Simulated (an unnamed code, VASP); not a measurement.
## One calculation of SiHC, two programs

```
Si H C
1.0
     3.12547    0.00000    0.00000
    -0.00141    5.32047    0.00000
    -0.06928   -0.04508    8.22056
Si H C
4 4 4
Direct
  0.95478 0.02090 0.03145
  0.45568 0.52208 0.10662
  0.46058 0.52678 0.40052
  0.96314 0.02454 0.55235
  0.96626 0.04126 0.73574
  0.95054 0.62050 0.88531
  0.95844 0.23567 0.32442
  0.45850 0.95313 0.35185
  0.45544 0.17989 0.05542
  0.95378 0.67179 0.01616
  0.96144 0.33780 0.44409
  0.46142 0.86566 0.47463
```

Change from the starting cell: the structure that the rattled cell fell into.

Alike in both runs: task single point; functional PBE; k mesh 6 × 4 × 2; occupations gaussian, width 0.1 eV; no spin polarisation.

|  | VASP | unnamed code |
| --- | --- | --- |
| version | VASP 6.6.1 | unnamed code |
| potentials or method | VASP PAW PBE potentials, release 64 (Si, H, C), cutoff 600 eV | scalar-relativistic, plane waves, PAW |
| valence electrons in the cell | 36 | 36 |

The unnamed code gave:

| Property | Result |
| --- | --- |
| gap on the k mesh at the Fermi level (eV) | 1.36 |
| least direct gap on the mesh (eV) | 1.58 |
| pressure (GPa) | 0.4 |
| traceless stress, the component that is largest in VASP (GPa) | 0.26 |
| rms of the force components (eV/Å) | 0.011 |

Question: Estimate VASP's values.

Answer: gap on the k mesh at the Fermi level (eV): 1.36; least direct gap on the mesh (eV): 1.57; pressure (GPa): 0.2; traceless stress, the component that is largest in VASP (GPa): 0.29; rms of the force components (eV/Å): 0.006.

Atom by atom the forces differ by 0.011 eV/Å (rms over components).

How long it took:

|  | VASP | unnamed code |
| --- | --- | --- |
| wall time | not given | 11 s |
| run on | 1 core | 1 thread |
| processor | AMD EPYC 7R13 | Intel Xeon at 2.7 GHz |
| launch command | `mpirun -np 1 vasp_std > vasp.out` | `dft run input.yaml --threads 1 --pin off --max-ram 2560MiB --backend cpu --events-out ev --progress --plain --runs-dir out` |

Each run was timed once on a shared host, so it is rough. A run may also have computed things that aren't shown. The unnamed code was a development build.
